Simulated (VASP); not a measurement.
Here is a VASP 6.6.1 calculation.

INCAR

```
SYSTEM = CsGe3Cl
  PREC = Accurate
  ENCUT = 520
  EDIFF = 1E-7
  ISMEAR = 0
  SIGMA = 0.1
  LREAL = .False.
  LASPH = .True.
  NELM = 60
  ALGO = Normal
  ISIF = 2
  LWAVE = .False.
  LCHARG = .True.
  GGA = PE
  LELF = .True.
  LVHAR = .True.
  NBANDS = 37
```

The input KPOINTS:

```
regular mesh
0
Gamma
  4 4 4
  0 0 0
```

File POSCAR:

```
CsGe3Cl
1.0
    5.3417043166      0.0000000000      0.0000000000
    0.0000000000      5.3417043166      0.0000000000
    0.0000000000      0.0000000000      5.3417043166
Cs Ge Cl
1 3 1
Direct
    0.0000000000      0.0000000000      0.0000000000
    0.0000000000      0.5000000000      0.5000000000
    0.5000000000      0.0000000000      0.5000000000
    0.5000000000      0.5000000000      0.0000000000
    0.5000000000      0.5000000000      0.5000000000
```

Potentials or basis: VASP PAW PBE potentials, release 64 (Cs_sv, Ge_d, Cl).

Command:

```console
$ cat potpaw_PBE.64/Cs_sv/POTCAR potpaw_PBE.64/Ge_d/POTCAR potpaw_PBE.64/Cl/POTCAR > POTCAR
$ mpirun -np 1 vasp_std > vasp.out
```

Task: What does it give for the band gap on the k mesh?

Result: Zero (bands 29 and 30 overlap by 0.73 eV).

Task: What does it give for the pressure?

Result: 0.4 GPa.

Caveat: spin-orbit coupling is left out, which moves the levels of the heavy elements.

Timing: the PBE single point behind this (5 atoms in its input) took 70 s of wall time on one MPI rank of AMD EPYC 7R43 (Zen 3). The host was shared with other jobs, which can slow a run.
